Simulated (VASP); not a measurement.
Input of a VASP 6.6.1 run:

The input INCAR:

```
SYSTEM = BN
  PREC = Accurate
  ENCUT = 520
  EDIFF = 1E-6
  ISMEAR = -1
  SIGMA = 0.02
  LREAL = .FALSE.
  LASPH = .TRUE.
  NELM = 80
  ALGO = Normal
  ISIF = 2
  LWAVE = .FALSE.
  LCHARG = .FALSE.
  GGA = PE
  IVDW = 13
  NBANDS = 11
```

The input KPOINTS:

```
regular mesh
0
G
  10 10 10
  0 0 0
```

POSCAR

```
BN
1.0
    1.2533704783      0.7236337831      3.2650942142
   -1.2533704783      0.7236337831      3.2650942142
    0.0000000000     -1.4472675661      3.2650942142
B N
1 1
Direct
    0.9997112981      0.9997112981      0.9997112981
    0.3327217019      0.3327217019      0.3327217019
```

Potentials or basis: VASP PAW PBE potentials, release 64 (B, N).

The run is started by

```console
$ cat potpaw_PBE.64/B/POTCAR potpaw_PBE.64/N/POTCAR > POTCAR
$ mpirun -np 1 vasp_std > vasp.out
```

Problem. Predict the pressure.

Solution. 0.1 GPa.

Problem. Estimate the dispersion energy per atom.

Solution. -0.164 eV.

Stress tensor (GPa, compression positive):
```
 0.16  0.00  0.00
 0.00  0.16  0.00
 0.00  0.00 -0.14
```

Run time: the PBE+D4 single point behind this (2 atoms in its input) took 15 s of wall time on one MPI rank of Intel Xeon 6975P-C (Granite Rapids). The host was shared with other jobs, which can slow a run.
